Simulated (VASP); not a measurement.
Crystal: Si2Bi2S.

```
Si Bi S
1.0
     4.48484    0.00000    0.00000
    -2.24242    3.88398    0.00000
     0.00000    0.00000    7.41981
Si Bi S
2 2 1
Cartesian
  2.2424 1.2947 2.7028
  0.0000 2.5893 4.7170
  2.2424 1.2947 5.3936
  0.0000 2.5893 2.0262
  0.0000 0.0000 0.0000
```

The cell was generated, and may not be a known phase.

- Program: VASP 6.6.1
- Task: relaxation of cell and atoms
- Functional: PBE
- Potentials or basis: VASP PAW PBE potentials, release 64 (Si, Bi_d, S)
- Cutoff: 600 eV
- k mesh: 6 × 6 × 4
- Occupations: gaussian, width 0.1 eV
- Spin: no spin polarisation

At the start: pressure 6.1 GPa; volume 25.85 Å³/atom.

Task: How do energy, volume and symmetry change on relaxing?

Result: Over 27 steps the energy falls by 484.4 meV/atom and the volume is 23.55 Å³/atom (-8.9 %); space group P-3m1 (No. 164, to 0.1 Å) before and after.

Step by step:
```tsv
step	energy change (eV)	largest force (eV/Å)	pressure (GPa)	volume (Å³)
1	0.0000	2.4143	6.12	129.25
2	-0.4926	0.8737	-2.86	148.61
3	-0.5063	1.0361	-1.86	145.44
4	-0.6949	0.9720	-1.47	141.89
5	-1.1183	0.7859	0.21	131.60
6	-0.1963	2.1943	9.61	112.47
7	-1.1600	0.8799	1.12	128.44
8	-1.1651	0.9236	1.63	126.76
9	-1.2746	0.7836	-0.50	128.91
10	-1.2765	0.8715	-0.76	129.20
11	-1.4754	0.8708	-0.75	127.42
12	-1.9582	0.5368	0.20	121.53
13	-0.6861	1.6936	14.92	107.73
14	-1.9967	0.6259	1.40	119.43
15	-2.1467	0.7106	0.45	120.26
16	-2.2184	0.9935	-0.40	121.02
17	-2.2240	0.9208	-0.27	120.90
18	-2.3318	0.7301	-0.60	120.43
19	-2.3923	0.3294	-0.82	119.81
20	-2.3937	0.2515	-0.84	119.70
21	-2.4121	0.1903	0.34	117.53
22	-2.4130	0.1740	0.66	116.97
23	-2.4204	0.0642	0.08	117.81
24	-2.4208	0.0811	-0.07	118.05
25	-2.4208	0.0834	-0.07	118.07
26	-2.4215	0.0554	-0.03	117.94
27	-2.4219	0.0258	0.06	117.76
```

Final structure:
```
Si Bi S
1.0
     3.78614    0.00000    0.00000
    -1.89307    3.27890    0.00000
     0.00000    0.00000    9.48564
Si Bi S
2 2 1
Direct
  0.66667 0.33333 0.44428
  0.33333 0.66667 0.55572
  0.66667 0.33333 0.78837
  0.33333 0.66667 0.21163
  0.00000 0.00000 0.00000
```

Caveat: a cell axis changed by over 15 % at a fixed basis, so the end point is rough.

Cost: the PBE cell relaxation behind this (5 atoms in its input) took 52 min of wall time on one MPI rank of Intel Xeon 8259CL. Launch command: `mpirun -np 1 vasp_std > vasp.out`. The host was shared, so the time is rough.
